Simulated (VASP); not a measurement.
Write the native input for VASP 6.6.1 that does the following.

```
Task                   : single point
Functional             : PBE
Potentials or basis    : VASP PAW PBE potentials, release 64 (Hf_pv, H)
Cutoff                 : 500 eV
k mesh                 : 4 × 4 × 4
Occupations            : gaussian, width 0.2 eV
Spin                   : no spin polarisation
Dipole correction      : no
Further INCAR settings : ALGO = Normal; EDIFF = 1e-06; NBANDS = 26
```

The structure of Hf3H4 lies in POSCAR:

```
Hf3H4
1.0
    5.3637840677     -0.0000000030      0.0000000000
   -2.6818920313      4.6451732645      0.0000000000
    0.0000000000      0.0000000000      3.9268905891
Hf H
3 4
Direct
    0.3404935778      0.0000000000      0.5000000000
    0.0000000000      0.3404935778      0.5000000000
    0.6595064222      0.6595064222      0.5000000000
    0.3333333333      0.6666666667      0.7595104705
    0.3333333333      0.6666666667      0.2404895295
    0.6666666667      0.3333333333      0.2404895295
    0.6666666667      0.3333333333      0.7595104705
```

The cell was generated, and may not be a known phase.

These files were run (other wordings do the same):

INCAR

```
PREC = Accurate ; ENCUT = 500
EDIFF = 1E-6 ; ISMEAR = 0
SIGMA = 0.2 ; LREAL = False
LASPH = True ; NELM = 120
ALGO = Normal ; ISIF = 2
LWAVE = False ; LCHARG = False
GGA = PE ; NBANDS = 26
GGA_COMPAT = False
```

KPOINTS

```
Automatic mesh
0
Gamma
  4 4 4
```

Potentials or basis: VASP PAW PBE potentials, release 64 (Hf_pv, H).

Launch:

```console
$ cat potpaw_PBE.64/Hf_pv/POTCAR potpaw_PBE.64/H/POTCAR > POTCAR
$ mpirun -np 1 vasp_std > vasp.out
```

It gave:

```yaml
Pressure: -1.0 GPa
Largest_force: 0.078 eV/Å
Band_gap_on_the_k_mesh: zero (bands 17 and 18 overlap by 0.28 eV)
```

Caveat: the k points lie up to 0.40 Å⁻¹ apart; spin-orbit coupling is left out, which moves the levels of the heavy elements.

It took 22 s on 1 thread of Intel Xeon 8481C, on a shared host, peak memory 0.21 GiB.
